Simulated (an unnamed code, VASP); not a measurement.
GaP in VASP and in the unnamed code

```
CELL_PARAMETERS angstrom
6.71990 0.00447 0.00273
5.62856 3.67101 0.00273
5.62856 1.67532 3.26644
ATOMIC_POSITIONS crystal
Ga 0.43582 0.43582 0.43582
Ga 0.56418 0.56418 0.56418
P 0.05775 0.05775 0.05775
P 0.94225 0.94225 0.94225
```

Alike in both runs: functional r2SCAN; dispersion D4; k mesh 6 × 6 × 6; occupations gaussian, width 0.01 eV; no spin polarisation.

The unnamed code relaxed the structure, and its values are those at the end. VASP's run is a single point on that final structure, the one shown.

```csv
,VASP,unnamed code
version,VASP 6.6.1,unnamed code
potentials or method,"VASP PAW PBE potentials, release 64 (Ga_d, P), cutoff 520 eV","plane waves, PAW"
valence electrons in the cell,36,36
```

The unnamed code gave:

* pressure (GPa): 0.0
* rms of the force components (eV/Å): 0.000

Task: Which values does VASP return?

Result: Pressure (GPa): -0.1; rms of the force components (eV/Å): 0.028.

VASP's potentials were made for PBE, not for r2SCAN.
